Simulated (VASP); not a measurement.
A run of VASP 6.6.1 is set up as follows.

File INCAR:

```
PREC     = Accurate       # precision mode
ENCUT    = 520            # plane-wave cutoff, eV
EDIFF    = 1E-6           # SCF threshold, eV
ISMEAR   = -1             # smearing method
SIGMA    = 0.05           # smearing width, eV
LREAL    = Auto         
LASPH    = True           # aspherical terms in the spheres
NELM     = 150            # most SCF steps
ALGO     = Normal         # electronic algorithm
ISIF     = 2              # what is computed and relaxed
LWAVE    = False          # write WAVECAR
LCHARG   = True           # write CHGCAR
ISPIN    = 2              # spin polarisation
MAGMOM   = 0 0 0 0 0 0 0 0 0 0 0 0 0 0 0 0 0 0 1 # initial moments
LORBIT   = 11             # projections on sites
GGA      = PE             # functional
IVDW     = 12             # dispersion correction
LELF     = True           # ELF
LVHAR    = True         
NBANDS   = 56             # bands
```

The input KPOINTS:

```
Automatic mesh
0
Gamma
  2 2 1
```

Contents of POSCAR:

```
HC18
1.0
    7.3980000000      0.0000000000      0.0000000000
   -3.6990000000      6.4068560000      0.0000000000
    0.0000000000      0.0000000000     11.0000000000
C H
18 1
Direct
    0.0007337546      0.0016248085      0.0864091307
    0.2200257235      0.1139875094      0.0923899058
    0.0001726736      0.3338418774      0.0803149259
    0.2218397486      0.4446776153      0.0813268054
    0.0007372278      0.6666226867      0.0864320879
    0.2200327455      0.7735616858      0.0924237252
    0.3335061038      0.0005095921      0.1241453773
    0.5604622660      0.1139858650      0.0923972579
    0.3323887014      0.3332804776      0.0864145170
    0.5558155617      0.4451275770      0.0891948278
    0.3323890104      0.6666230898      0.0864306632
    0.5558176084      0.7781969995      0.0891968514
    0.6673934852      0.0016248152      0.0864128969
    0.8893390534      0.1121757073      0.0813132158
    0.6673946157      0.3332797749      0.0864197149
    0.8893406235      0.4446772690      0.0813300526
    0.6668390160      0.6671745129      0.0889791023
    0.8888836399      0.7781973459      0.0891964831
    0.3335265410      0.0005745907      0.2265453588
```

Potentials or basis: VASP PAW PBE potentials, release 64 (C, H).

Command:

```console
$ cat potpaw_PBE.64/C/POTCAR potpaw_PBE.64/H/POTCAR > POTCAR
$ mpirun -np 1 vasp_std > vasp.out
```

Task: Estimate the dispersion energy per atom.

Result: -0.087 eV.

Task: Predict the net moment.

Result: 1.03 μB per cell.

Task: Predict the largest force.

Result: 0.027 eV/Å.

Task: Predict the site moments.

Result: C -0.06, +0.13, -0.03, +0.06, -0.02, +0.12, -0.04; H +0.05 μB.

Forces on the atoms (eV/Å):
```
C   -0.003  0.003  0.002
C    0.020 -0.009  0.002
C    0.004  0.001 -0.013
C    0.001  0.011 -0.005
C    0.000  0.002  0.001
C    0.007  0.015  0.000
C   -0.001 -0.004 -0.013
C   -0.009 -0.010  0.003
C   -0.004  0.003 -0.001
C   -0.006  0.002  0.000
C    0.001 -0.002  0.001
C   -0.009 -0.008 -0.001
C    0.003 -0.006 -0.002
C    0.002 -0.007 -0.001
C    0.000  0.004 -0.001
C   -0.003  0.001 -0.001
C   -0.001  0.004  0.002
C    0.000  0.001 -0.002
H    0.000 -0.001  0.027
```

Caveat: the k points lie up to 0.49 Å⁻¹ apart.

Run time: the PBE+D3(BJ) single point behind this (19 atoms in its input) took 5.8 min of wall time on one MPI rank of Intel Xeon 6975P-C (Granite Rapids). The host was shared with other jobs.
